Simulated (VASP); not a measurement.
Set up this calculation in VASP 6.6.1, as the native input.

```yaml
Task: relaxation of cell and atoms
Functional: PBE
Potentials_or_basis: VASP PAW PBE potentials, release 64 (Cd, S)
Cutoff: 500 eV
k_mesh: 8 × 8 × 8
Occupations: gaussian, width 0.02 eV
Spin: no spin polarisation
Dipole_correction: no
Further_INCAR_settings: ALGO = Normal; EDIFF = 1e-07; IBRION = 2; EDIFFG = -0.01; NSW = 80; ISIF = 3
```

The structure of CdS lies in POSCAR:

```
CdS
1.0
    0.0000000000      2.9593622266      2.9593622266
    2.9593622266      0.0000000000      2.9593622266
    2.9593622266      2.9593622266      0.0000000000
Cd S
1 1
Direct
    0.2500000000      0.2500000000      0.2500000000
    0.0000000000      0.0000000000      0.0000000000
```

These files were run (other wordings do the same):

INCAR

```
PREC     = Accurate       # precision mode
ENCUT    = 500            # plane-wave cutoff, eV
EDIFF    = 1E-7           # SCF threshold, eV
ISMEAR   = 0              # smearing method
SIGMA    = 0.02           # smearing width, eV
LREAL    = False          # projectors in reciprocal space
LASPH    = True           # aspherical terms in the spheres
NELM     = 120            # most SCF steps
ALGO     = Normal         # electronic algorithm
ISIF     = 3              # what is computed and relaxed
LWAVE    = False          # write WAVECAR
LCHARG   = False          # write CHGCAR
GGA      = PE             # functional
IBRION   = 2              # ionic algorithm
NSW      = 80             # ionic steps
EDIFFG   = -0.01          # ionic threshold
GGA_COMPAT= False        
NELMIN   = 4
```

KPOINTS

```
Automatic mesh
0
Gamma
  8 8 8
```

Potentials or basis: VASP PAW PBE potentials, release 64 (Cd, S).

The run is started by

```bash
$ cat potpaw_PBE.64/Cd/POTCAR potpaw_PBE.64/S/POTCAR > POTCAR
$ mpirun -np 1 vasp_std > vasp.out
```

Results of the run:

The relaxed volume is 26.16 Å³/atom, the relaxed cell is a = 4.198 Å, b = 4.198 Å, c = 4.198 Å, α = 60.00°, β = 60.00°, γ = 60.00° and the space group after relaxing (to 0.1 Å) is F-43m (No. 216). The energy gained by relaxing is 0.4 meV/atom, the ionic steps are 3 and the pressure after relaxing is 0.0 GPa. The band gap on the k mesh is 1.03 eV.

It took 51 s on 1 thread of Intel Xeon 8259CL, on a shared host, peak memory 0.19 GiB.
